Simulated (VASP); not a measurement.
Here is a VASP 6.6.1 calculation.

INCAR

```
PREC = Accurate
ENCUT = 520
EDIFF = 1E-7
ISMEAR = 0
SIGMA = 0.01
LREAL = Auto
LASPH = True
NELM = 150
ALGO = Normal
ISIF = 2
LWAVE = False
LCHARG = False
ISPIN = 2
MAGMOM = 0 0 0 0 0 0 0 0 0 0 0 0 0 0 0 0 0.11 0 0 0.03 0.04 0.01 0 0.05 0 0.05 0.05 0 0 0.11 0.06 0 0 0 0 0 0 0 0 0 0 0 0 0 0 -0.01 0 0 0 0 0 0 0 -0.01 0 0 0 0 0 0 0 0 0 0 0 0 0 -0.01 -0.01 0 -0.01 0 -0.01 0 0 0 0 0 0 0
LORBIT = 11
NUPDOWN = 1.0
LMAXMIX = 4
GGA = PE
NBANDS = 320
NCORE = 4
```

Contents of KPOINTS:

```
Automatic mesh
0
Gamma
  1 1 1
```

POSCAR

```
Li16Nb16HO47
1.0
    5.1899002700      2.9963903200      9.3444465000
   -5.1899002700      2.9963903200      9.3444465000
    0.0000000000     -5.9927806400      9.3444465000
Li Nb O H
16 16 47 1
Direct
    0.3594779410      0.3600201211      0.3618869749
    0.1050059307      0.1141597960      0.1106865287
    0.3581130816      0.3595281483      0.8645089867
    0.1101894134      0.1082271010      0.6085607465
    0.3535337222      0.8574826559      0.3636405477
    0.1087261005      0.6097676198      0.1072834843
    0.3591696884      0.8560682553      0.8576247404
    0.0963678464      0.6169202961      0.6041312599
    0.8684610498      0.3556084981      0.3518719602
    0.6062929942      0.1143153657      0.1055315139
    0.8578145124      0.3591653104      0.8606207283
    0.6068574156      0.1133185065      0.6070945710
    0.8590422745      0.8601865889      0.3637276281
    0.6098545943      0.6070718089      0.1062497406
    0.8566460812      0.8595650814      0.8609614888
    0.6108960565      0.6149197695      0.6137639796
    0.5218398901      0.5061742543      0.4865215907
    0.2494180703      0.2477157540      0.2509051045
    0.4978946665      0.4987922672      1.0006842567
    0.2484998443      0.2470261751      0.7546261478
    0.5011626690      1.0038220471      0.4970467222
    0.2474339428      0.7497193078      0.2493327519
    0.4973372086      1.0003084096      0.9993550547
    0.2469101940      0.7534019286      0.7500993622
    0.9997371590      0.4986415970      0.4986580259
    0.7475620141      0.2523373590      0.2506873610
    0.9998070051      0.5075124915      0.9948206097
    0.7490870796      0.2490253985      0.7492302256
    0.9974272305      0.9992227655      0.5010734713
    0.7479953250      0.7614516723      0.2469118505
    0.9997305233      1.0031791715      0.9971967011
    0.7471682272      0.7501580557      0.7501505881
    0.1401966371      0.3190842878      0.4460275226
    0.3195877707      0.4451562302      0.1402159363
    0.4464704769      0.1413310540      0.3192300840
    0.1956971724      0.0688766111      0.3914823384
    0.3926006720      0.1925456337      0.0716539404
    0.0737252668      0.3849750622      0.1946567003
    0.1467588996      0.3244770269      0.9356179031
    0.4453358125      0.1423179034      0.8189801302
    0.1954988120      0.0684865357      0.8878100792
    0.3903400952      0.1946149553      0.5722990122
    0.0758627009      0.3941166173      0.6913312130
    0.1378302514      0.8212399747      0.4451870793
    0.3192106846      0.9456618261      0.1388132967
    0.4401012677      0.6375510626      0.3273286379
    0.1940492255      0.5706464268      0.3907666153
    0.3898116329      0.6951025466      0.0713099355
    0.0691101139      0.8886927080      0.1956198428
    0.1394994663      0.8201380831      0.9455778899
    0.3249074426      0.9409325348      0.6365072144
    0.4453843806      0.6399324027      0.8213611508
    0.1953379733      0.5698322176      0.8906831853
    0.3846444823      0.6879239715      0.5760360732
    0.0677802380      0.8918775420      0.6961574056
    0.6380816228      0.3180318180      0.4451593981
    0.8270645176      0.4384513231      0.1358088526
    0.9456439010      0.1396646691      0.3213384470
    0.6965665817      0.0681425780      0.3897434171
    0.8889600813      0.1895490482      0.0735173047
    0.5699267545      0.3916365679      0.1944094278
    0.6390119451      0.3211181860      0.9447854047
    0.8199554705      0.4457701465      0.6407683583
    0.9447874315      0.1432811711      0.8187297527
    0.6955543891      0.0702097518      0.8900644261
    0.8891452806      0.1966431571      0.5697665863
    0.5680125760      0.3873162623      0.6968992393
    0.6411257283      0.8204485185      0.4438591118
    0.8203975563      0.9427672383      0.1320057979
    0.9464809117      0.6385504153      0.3206496825
    0.6990751383      0.5660288725      0.3890935045
    0.8895624711      0.6864869345      0.0752007130
    0.5680424244      0.8875245627      0.1967979410
    0.6389797729      0.8211355591      0.9457323711
    0.8182519077      0.9466233276      0.6400325860
    0.9445969027      0.6431318402      0.8169614256
    0.6948055903      0.5707076410      0.8905526081
    0.8889289893      0.6954536504      0.5710573309
    0.5690324134      0.8890794003      0.6965163349
    0.3294277325      0.4384361125      0.6355254266
```

Potentials or basis: VASP PAW PBE potentials, release 64 (Li_sv, Nb_sv, O, H).

Run with:

```console
$ cat potpaw_PBE.64/Li_sv/POTCAR potpaw_PBE.64/Nb_sv/POTCAR potpaw_PBE.64/O/POTCAR potpaw_PBE.64/H/POTCAR > POTCAR
$ mpirun -np 4 vasp_gam > vasp.out
```

**Question.** Predict the largest force.

**Answer.** 0.061 eV/Å.

Forces in eV/Å, atoms in the order of the input:
```
Li  -0.001 -0.004 -0.001
Li  -0.001 -0.003 -0.003
Li   0.001 -0.016  0.014
Li   0.000 -0.002 -0.007
Li  -0.004 -0.002 -0.004
Li   0.000  0.000  0.001
Li   0.001  0.001 -0.002
Li   0.010 -0.003 -0.002
Li  -0.004 -0.005 -0.002
Li   0.001  0.002 -0.006
Li  -0.006  0.000 -0.005
Li   0.001  0.001 -0.005
Li   0.001  0.004 -0.006
Li   0.003 -0.001  0.000
Li   0.003  0.003 -0.001
Li   0.001 -0.003 -0.004
Nb  -0.009 -0.014  0.024
Nb   0.022  0.004  0.023
Nb  -0.006  0.017  0.039
Nb   0.003  0.008  0.010
Nb   0.010  0.002  0.028
Nb  -0.024  0.002  0.029
Nb   0.012 -0.016  0.058
Nb  -0.012 -0.013  0.051
Nb  -0.023  0.009  0.040
Nb   0.013 -0.006  0.030
Nb   0.000  0.009  0.037
Nb  -0.019  0.011  0.032
Nb   0.007  0.016  0.032
Nb   0.015  0.000  0.021
Nb   0.003 -0.030  0.028
Nb   0.010  0.013  0.029
O    0.009  0.008 -0.013
O    0.002 -0.023 -0.020
O   -0.011 -0.005 -0.016
O   -0.015  0.000 -0.014
O    0.006 -0.006 -0.018
O   -0.015  0.014 -0.012
O   -0.003  0.026  0.004
O   -0.016  0.005 -0.014
O   -0.009 -0.011 -0.014
O    0.012 -0.006 -0.016
O    0.002  0.005 -0.017
O   -0.011  0.007  0.002
O    0.013  0.007 -0.001
O   -0.001  0.012 -0.014
O   -0.004 -0.006 -0.016
O    0.010 -0.003 -0.012
O    0.009  0.005 -0.008
O    0.002  0.019 -0.017
O    0.014 -0.007 -0.015
O   -0.009 -0.006 -0.016
O   -0.008 -0.002 -0.016
O    0.009 -0.008 -0.008
O    0.007  0.013 -0.014
O    0.006  0.016 -0.004
O    0.011  0.001 -0.006
O    0.007 -0.016  0.002
O   -0.015 -0.001 -0.005
O    0.012 -0.001 -0.006
O   -0.012  0.010 -0.014
O    0.010  0.012 -0.011
O    0.014 -0.014 -0.018
O   -0.014  0.007 -0.021
O   -0.012 -0.009 -0.014
O    0.012 -0.010 -0.014
O    0.006 -0.005 -0.014
O   -0.009  0.012 -0.005
O    0.016 -0.002 -0.001
O   -0.005 -0.010 -0.016
O   -0.015  0.028  0.009
O   -0.008 -0.011 -0.006
O   -0.001  0.008 -0.019
O   -0.013  0.010 -0.003
O    0.012 -0.004 -0.008
O    0.000 -0.019 -0.002
O   -0.005 -0.004 -0.009
O    0.004 -0.016 -0.006
O   -0.003  0.008 -0.012
H    0.000 -0.013  0.011
```

Caveat: the k points lie up to 0.73 Å⁻¹ apart; the total moment is fixed, so each spin has its own Fermi level and the state may be an excited one.

Timing: the PBE single point behind this (80 atoms in its input) needed 9.9 min of wall time on 4 MPI ranks of virtual AMD Turin. The host was shared, so the time is rough.
